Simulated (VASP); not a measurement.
Wanted: the native input for a VASP 6.6.1 run.

* Task: single point
* Functional: LDA
* Potentials or basis: VASP PAW LDA potentials, release 64 (Fe)
* Cutoff: 520 eV
* k mesh: 27 × 27 × 27
* Occupations: fermi-dirac, width 0.1 eV
* Spin: no spin polarisation
* Dipole correction: no
* Further INCAR settings: ALGO = Normal; EDIFF = 1e-06; NBANDS = 10

The structure of Fe lies in POSCAR:

```
Fe
1.0
   -1.4017893727      1.4017893727      1.4017893727
    1.4017893727     -1.4017893727      1.4017893727
    1.4017893727      1.4017893727     -1.4017893727
Fe
1
Direct
    0.0000000000      0.0000000000      0.0000000000
```

This cell differs from its parent crystal: volume scaled by 1.12.

One way to write it, as run:

INCAR

```
SYSTEM = Fe
ALGO = Normal
EDIFF = 1E-6
ENCUT = 520
GGA = CA
ISIF = 2
ISMEAR = -1
LASPH = .TRUE.
LCHARG = .FALSE.
LREAL = .FALSE.
LWAVE = .FALSE.
NBANDS = 10
NELM = 100
PREC = Accurate
SIGMA = 0.1
```

KPOINTS

```
k-points
0
G
  27 27 27
  0 0 0
```

Potentials or basis: VASP PAW LDA potentials, release 64 (Fe).

Command:

```sh
$ cat potpaw_LDA.64/Fe/POTCAR > POTCAR
$ mpirun -np 1 vasp_std > vasp.out
```

It gave:

| Item | Value |
| --- | --- |
| Pressure | -27.9 GPa |
| Band gap on the k mesh | zero (band 4 reaches 6.99 eV, above the bottom of band 5 at 5.06 eV) |

Caveat: the run has no spin polarisation.

Run time: 35 s on 1 thread of Intel(R) Xeon(R) Platinum 8488C (Sapphire Rapids), on a shared host, peak memory 0.17 GiB.
